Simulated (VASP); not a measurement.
# Cr (Fm-3m) in VASP: further runs

Runs on Cr. Level: PBE. Tasks: single point.

Program: VASP 6.6.1. These are calculated values, not measurements. Logs are shortened: lines on timing, memory, paths and dates and some standing lists are left out, and cuts for length are marked.

### 1 The cell of the first run

It takes space group Fm-3m (No. 225, cubic). The conventional cell has a = 3.585 Å, b = 3.585 Å, c = 3.585 Å, α = 90.00°, β = 90.00°, γ = 90.00°. Within 3.3 Å of Cr (site symmetry m-3m) lie 12 Cr at 2.54 Å.

### 2 Single point, PBE (volume scaled by 0.97)

INCAR

```
SYSTEM = Cr
  PREC = Accurate
  ENCUT = 520
  EDIFF = 1E-6
  ISMEAR = 0
  SIGMA = 0.1
  LREAL = .FALSE.
  LASPH = .TRUE.
  NELM = 60
  ALGO = Normal
  ISIF = 2
  LWAVE = .FALSE.
  LCHARG = .FALSE.
  GGA = PE
  NBANDS = 12
```

KPOINTS

```
regular mesh
0
G
  20 20 20
  0 0 0
```

POSCAR

```
Cr
1.0
    0.0000000000      1.7925486162      1.7925486162
    1.7925486162      0.0000000000      1.7925486162
    1.7925486162      1.7925486162      0.0000000000
Cr
1
Direct
    0.0000000000      0.0000000000      0.0000000000
```

Potentials or basis: VASP PAW PBE potentials, release 64 (Cr_pv).

Run with:

```sh
$ cat potpaw_PBE.64/Cr_pv/POTCAR > POTCAR
$ mpirun -np 1 vasp_std > vasp.out
```

OUTCAR:

```text
SYSTEM = Cr
   PREC = Accurate
   ENCUT = 520
   EDIFF = 1E-6
   ISMEAR = 0
   LREAL = .FALSE.
   LASPH = .TRUE.
   NELM = 60
   ISIF = 2
   GGA = PE

 ion  position               nearest neighbor table
   1  0.000  0.000  0.000-

  LATTYP: Found a face centered cubic cell.
 ALAT       =     3.5850972324

  Lattice vectors:

 A1 = (   0.0000000000,   1.7925486162,   1.7925486162)
 A2 = (   1.7925486162,   0.0000000000,   1.7925486162)
 A3 = (   1.7925486162,   1.7925486162,   0.0000000000)

Analysis of symmetry for initial positions (statically):
=====================================================================
 Subroutine PRICEL returns:
 Original cell was already a primitive cell.

 Routine SETGRP: Setting up the symmetry group for a
 face centered cubic supercell.

 Subroutine GETGRP returns: Found 48 space group operations
 (whereof 48 operations were pure point group operations)
 out of a pool of 48 trial point group operations.

The static configuration has the point symmetry O_h .

Analysis of symmetry for dynamics (positions and initial velocities):
=====================================================================
 Subroutine PRICEL returns:
 Original cell was already a primitive cell.

 Routine SETGRP: Setting up the symmetry group for a
 face centered cubic supercell.

 Subroutine GETGRP returns: Found 48 space group operations
 (whereof 48 operations were pure point group operations)
 out of a pool of 48 trial point group operations.

The dynamic configuration has the point symmetry O_h .

 Subroutine INISYM returns: Found 48 space group operations
 (whereof 48 operations are pure point group operations),
 and found     1 'primitive' translations

----------------------------------------------------------------------------------------

                                     Primitive cell

  volume of cell :      11.5197

  direct lattice vectors                    reciprocal lattice vectors
     0.000000000  1.792548616  1.792548616    -0.278932463  0.278932463  0.278932463
     1.792548616  0.000000000  1.792548616     0.278932463 -0.278932463  0.278932463
     1.792548616  1.792548616  0.000000000     0.278932463  0.278932463 -0.278932463

  length of vectors
     2.535046564  2.535046564  2.535046564     0.483125197  0.483125197  0.483125197

  position of ions in fractional coordinates (direct lattice)
     0.000000000  0.000000000  0.000000000

  ion indices of the primitive-cell ions
   primitive index   ion index
[... 75 lines left out ...]
   EDIFFG = 0.1E-04   stopping-criterion for IOM
   NSW    =      0    number of steps for IOM
   IBRION =     -1    ionic relax: 0-MD 1-quasi-New 2-CG
   NFREE  =      0    steps in history (QN), initial steepest desc. (CG)
   ISIF   =      2    stress and relaxation
   ISYM   =      2    0-nonsym 1-usesym 2-fastsym
   POTIM  = 0.5000    time-step for ionic-motion
   TEBEG  =    0.0;   TEEND  =   0.0 temperature during run
   PSTRESS=    0.0 pullay stress
   NELECT =      12.0000    total number of electrons
   NUPDOWN=      -1.0000    fix difference up-down
   EMIN   =  10.00;   EMAX   =-10.00  energy-range for DOS
   EFERMI =   0.00;   METHOD = LEGACY
   ISMEAR =     0;   SIGMA  =   0.10  broadening in eV -4-tet -1-fermi 0-gaus
   EFERMI_NEDOS =   21; number of points for ismear=-14 and -15
   IALGO  =     38    algorithm
   IMIX   =      4    mixing-type and parameters
     AMIX     =   0.40;   BMIX     =  1.00
     AMIX_MAG =   1.60;   BMIX_MAG =  1.00
  volume/ion in A,a.u.               =      11.52        77.74
  Fermi-wavevector in a.u.,A,eV,Ry     =   1.659540  3.136075 37.471423  2.754072
  Thomas-Fermi vector in A             =   2.746931
   LORBIT       =      0    0 simple, 1 ext, 2 COOP (PROOUT), +10 PAW based schemes
   GGA     = PE    functional components
   LHFCALC =     F    Hartree Fock is set to
   AEXX    =    0.0000 exact exchange contribution
   IVDW    =     0    specifies the selected vdW correction
   LEPSILON=     F    determine dielectric tensor
   LRPA    =     F    only Hartree local field effects (RPA)
 non-spin polarized calculation
 Gauss-broadening in eV      SIGMA  =   0.10
  energy-cutoff  :      520.00
  volume of cell :       11.52
 maximum number of plane-waves:       331
   NGX =  9   NGY =  9   NGZ =  9

 number of electron      12.0000007 magnetization

 Free energy of the ion-electron system (eV)
  ---------------------------------------------------
  ext. energy  EPLUGINS =         0.00000000
  ---------------------------------------------------
  free energy    TOTEN  =        -9.12004730 eV

  energy without entropy =       -9.11156888  energy(sigma->0) =       -9.11580809

 E-fermi :  10.7523     XC(G=0): -13.6736

 val. band max:       10.7446437123   @ k =   0.4500   0.1500   0.0500
 cond. band min:      10.7549611381   @ k =  -0.3500   0.4500   0.1000
 fundamental gap:      0.0103174258
 Fermi energy:        10.7522864569

 k-point     1 :       0.0000    0.0000    0.0000
  band No.  band energies     occupation
      1     -31.5523      2.00000
      2     -31.5523      2.00000
      3     -31.5523      2.00000
      4       3.1536      2.00000
      5      10.3083      2.00000
      6      10.3083      2.00000
      7      10.3083      2.00000
      8      12.1450      0.00000
      9      12.1450      0.00000
     10      18.3177      0.00000
     11      30.7581      0.00000
     12      36.5598      0.00000
[... 331 lines left out ...]
 k-point    24 :      -0.3500    0.0500    0.0000
  band No.  band energies     occupation
      1     -32.3274      2.00000
      2     -31.6766      2.00000
      3     -31.6460      2.00000
      4       6.6020      2.00000
      5      10.1794      2.00000
      6      10.3279      2.00000
      7      10.3935      2.00000
      8      12.7882      0.00000
      9      13.2819      0.00000
     10      18.3151      0.00000
     11      23.0118      0.00000
     12      30.2933      0.00000

 [... further k-points ...]
[... 5 lines left out ...]
  --------------------------------------------------------------------------------------
  -------------------------------------------------------------------------------------
  Total        0.4927669      0.4927669      0.4927669      0.0000000     -0.0000000      0.0000000
  in kB       68.5345018     68.5345018     68.5345018      0.0000000     -0.0000000      0.0000000
  external PRESSURE =      68.5345018 kB  Pullay stress =       0.0000000 kB

 VOLUME and BASIS-vectors are now :
 -----------------------------------------------------------------------------
  energy-cutoff  :      520.00
  volume of cell :       11.52
      direct lattice vectors                 reciprocal lattice vectors
     0.000000000  1.792548616  1.792548616    -0.278932463  0.278932463  0.278932463
     1.792548616  0.000000000  1.792548616     0.278932463 -0.278932463  0.278932463
     1.792548616  1.792548616  0.000000000     0.278932463  0.278932463 -0.278932463

 POSITION                                       TOTAL-FORCE (eV/Angst)
 -----------------------------------------------------------------------------------
      0.00000      0.00000      0.00000        -0.000000     -0.000000     -0.000000
 -----------------------------------------------------------------------------------
    total drift:                                0.000000      0.000000      0.000000

  FREE ENERGIE OF THE ION-ELECTRON SYSTEM (eV)
  ---------------------------------------------------
  free  energy   TOTEN  =        -9.1200473009 eV

  energy  without entropy=       -9.1115688778  energy(sigma->0) =       -9.11580809
```

stdout:

```text
POSCAR found type information on POSCAR Cr
 POSCAR found :  1 types and       1 ions
 scaLAPACK will be used
 LDA part: xc-table for (Slater+PW92), standard interpolation
 POSCAR, INCAR and KPOINTS ok, starting setup
 FFT: planning ... GRIDC
 FFT: planning ... GRID_SOFT
 FFT: planning ... GRID
 WAVECAR not read
 entering main loop
```

Wall time 34 s (1 thread of Intel Xeon 8259CL, shared host); peak memory 0.15 GiB.

What came out:

```
Free energy            : -9.1200 eV
Pressure               : 6.9 GPa
Band gap on the k mesh : zero (band 6 reaches 13.37 eV, above the bottom of band 7 at 10.31 eV)
```

Levels at points of the mesh, in eV from the Fermi level:
| k point | band 4 | band 5 | band 6 | band 7 | band 8 | band 9 |
| --- | --- | --- | --- | --- | --- | --- |
| (0.00, 0.00, 0.00) | -7.60 | -0.44 | -0.44 | -0.44 | 1.39 | 1.39 |
| (0.50, 0.00, 0.00) | -4.02 | -0.57 | -0.57 | 0.90 | 2.65 | 2.65 |
| (0.50, 0.50, 0.00) | -4.27 | -3.40 | 2.62 | 2.97 | 2.97 | 3.87 |

Caveat: the cell differs from its parent crystal (volume scaled by 0.97); the run has no spin polarisation. Spin polarisation is off, so any magnetic state and its effect on volume and gap are missing.

### 3 Single point, PBE

This run uses another cell than the first one, of 11.88 Å³/atom, 1.031 times its volume.

INCAR

```
SYSTEM = Cr
ALGO = Normal
EDIFF = 1E-6
ENCUT = 520
GGA = PE
ISIF = 2
ISMEAR = 0
LASPH = .True.
LCHARG = .True.
LELF = .True.
LREAL = .False.
LVHAR = .True.
LWAVE = .False.
NBANDS = 12
NELM = 80
PREC = Accurate
SIGMA = 0.1
```

KPOINTS

```
k-points
0
Gamma
  20 20 20
  0 0 0
```

POSCAR

```
Cr
1.0
    0.0000000000      1.8108411920      1.8108411920
    1.8108411920      0.0000000000      1.8108411920
    1.8108411920      1.8108411920      0.0000000000
Cr
1
Direct
    0.0000000000      0.0000000000      0.0000000000
```

Potentials or basis: VASP PAW PBE potentials, release 64 (Cr_pv).

Run with:

```sh
$ cat potpaw_PBE.64/Cr_pv/POTCAR > POTCAR
$ mpirun -np 1 vasp_std > vasp.out
```

OUTCAR:

```text
SYSTEM = Cr
   EDIFF = 1E-6
   ENCUT = 520
   GGA = PE
   ISIF = 2
   ISMEAR = 0
   LASPH = .True.
   LREAL = .False.
   NELM = 80
   PREC = Accurate

 ion  position               nearest neighbor table
   1  0.000  0.000  0.000-

  LATTYP: Found a face centered cubic cell.
 ALAT       =     3.6216823840

  Lattice vectors:

 A1 = (   0.0000000000,   1.8108411920,   1.8108411920)
 A2 = (   1.8108411920,   0.0000000000,   1.8108411920)
 A3 = (   1.8108411920,   1.8108411920,   0.0000000000)

Analysis of symmetry for initial positions (statically):
=====================================================================
 Subroutine PRICEL returns:
 Original cell was already a primitive cell.

 Routine SETGRP: Setting up the symmetry group for a
 face centered cubic supercell.

 Subroutine GETGRP returns: Found 48 space group operations
 (whereof 48 operations were pure point group operations)
 out of a pool of 48 trial point group operations.

The static configuration has the point symmetry O_h .

Analysis of symmetry for dynamics (positions and initial velocities):
[... 159 lines left out ...]
 val. band max:       10.3299033981   @ k =   0.4500   0.1500   0.0500
 cond. band min:      10.3470990592   @ k =   0.2000   0.1500   0.0500
 fundamental gap:      0.0171956611
 Fermi energy:        10.3314426109

 k-point     1 :       0.0000    0.0000    0.0000
  band No.  band energies     occupation
      1     -32.0304      2.00000
      2     -32.0304      2.00000
      3     -32.0304      2.00000
      4       2.8333      2.00000
      5       9.9101      2.00000
      6       9.9101      2.00000
      7       9.9101      2.00000
      8      11.6678      0.00000
      9      11.6678      0.00000
     10      17.8610      0.00000
     11      30.1417      0.00000
     12      35.7524      0.00000
[... 331 lines left out ...]
 k-point    24 :      -0.3500    0.0500    0.0000
  band No.  band energies     occupation
      1     -32.7326      2.00000
      2     -32.1437      2.00000
      3     -32.1160      2.00000
      4       6.2714      2.00000
      5       9.7518      2.00000
      6       9.9246      2.00000
      7       9.9946      2.00000
      8      12.2847      0.00000
      9      12.7547      0.00000
     10      17.8581      0.00000
     11      22.2124      0.00000
     12      29.6409      0.00000

 [... further k-points ...]
[... 5 lines left out ...]
  --------------------------------------------------------------------------------------
  -------------------------------------------------------------------------------------
  Total       -0.0316890     -0.0316890     -0.0316890      0.0000000      0.0000000      0.0000000
  in kB       -4.2751127     -4.2751127     -4.2751127      0.0000000      0.0000000      0.0000000
  external PRESSURE =      -4.2751127 kB  Pullay stress =       0.0000000 kB

 VOLUME and BASIS-vectors are now :
 -----------------------------------------------------------------------------
  energy-cutoff  :      520.00
  volume of cell :       11.88
      direct lattice vectors                 reciprocal lattice vectors
     0.000000000  1.810841192  1.810841192    -0.276114770  0.276114770  0.276114770
     1.810841192  0.000000000  1.810841192     0.276114770 -0.276114770  0.276114770
     1.810841192  1.810841192  0.000000000     0.276114770  0.276114770 -0.276114770

 POSITION                                       TOTAL-FORCE (eV/Angst)
 -----------------------------------------------------------------------------------
      0.00000      0.00000      0.00000         0.000000      0.000000      0.000000
 -----------------------------------------------------------------------------------
    total drift:                                0.000000      0.000000      0.000000

  FREE ENERGIE OF THE ION-ELECTRON SYSTEM (eV)
  ---------------------------------------------------
  free  energy   TOTEN  =        -9.1275922517 eV

  energy  without entropy=       -9.1185596551  energy(sigma->0) =       -9.12307595
```

stdout:

```text
POSCAR found type information on POSCAR Cr
 POSCAR found :  1 types and       1 ions
 scaLAPACK will be used
 LDA part: xc-table for (Slater+PW92), standard interpolation
 POSCAR, INCAR and KPOINTS ok, starting setup
 FFT: planning ... GRIDC
 FFT: planning ... GRID_SOFT
 FFT: planning ... GRID
 WAVECAR not read
 entering main loop
```

Run time: 46 s. Hardware: 1 thread of Intel Xeon 8259CL, shared host; peak memory 0.15 GiB.

Results:

```
Free energy            : -9.1276 eV
Pressure               : -0.4 GPa
Band gap on the k mesh : zero (band 6 reaches 12.84 eV, above the bottom of band 7 at 9.91 eV)
```

Caveat: the run has no spin polarisation.

### 4 Single point, PBE (volume scaled by 1.03)

INCAR

```
SYSTEM = Cr
ALGO = Normal ; EDIFF = 1E-7
ENCUT = 520 ; GGA = PE
ISIF = 2 ; ISMEAR = 0
LASPH = .TRUE. ; LCHARG = .FALSE.
LREAL = .FALSE. ; LWAVE = .FALSE.
NBANDS = 12 ; NELM = 100
PREC = Accurate ; SIGMA = 0.1
```

KPOINTS

```
k-points
0
G
  20 20 20
  0 0 0
```

POSCAR

```
Cr
1.0
    0.0000000000      1.8287714788      1.8287714788
    1.8287714788      0.0000000000      1.8287714788
    1.8287714788      1.8287714788      0.0000000000
Cr
1
Direct
    0.0000000000      0.0000000000      0.0000000000
```

Run with:

```sh
$ cat potpaw_PBE.64/Cr_pv/POTCAR > POTCAR
$ mpirun -np 1 vasp_std > vasp.out
```

It took 46 s on 1 thread of Intel Xeon 8259CL, shared host; peak memory 0.15 GiB.

The run converged. Its results:

- Free energy: -9.1193 eV
- Pressure: -7.0 GPa
- Band gap on the k mesh: zero (band 6 reaches 12.34 eV, above the bottom of band 7 at 9.53 eV)

Levels at points of the mesh, in eV from the Fermi level:
```
           k point  band 3  band 4  band 5  band 6  band 7  band 8  band 9  band 10
(0.00, 0.00, 0.00)  -42.41   -7.40   -0.40   -0.40   -0.40    1.28    1.28     7.50
(0.50, 0.00, 0.00)  -42.51   -3.78   -0.51   -0.51    0.77    2.43    2.43     7.48
(0.50, 0.50, 0.00)  -42.68   -3.94   -3.13    2.40    2.73    2.73    3.57     7.49
```

Caveat: the cell differs from its parent crystal (volume scaled by 1.03); the run has no spin polarisation.

### 5 The runs side by side

```csv
cell,gap on the mesh (eV),pressure (GPa)
"a = 2.535 Å, angles 60.0°, 1 atom",none,6.9
"a = 2.561 Å, angles 60.0°, 1 atom",none,-0.4
"a = 2.586 Å, angles 60.0°, 1 atom",none,-7.0
```

Alike in all rows: task single point; level PBE; potentials or basis VASP PAW PBE potentials, release 64 (Cr_pv); no spin polarisation; k mesh 20 × 20 × 20; cutoff (eV) 520; smearing gaussian 0.1 eV.

Caveats: the run has no spin polarisation.

Total energies depend on the potentials used, so only differences within one code and one set of settings carry meaning.
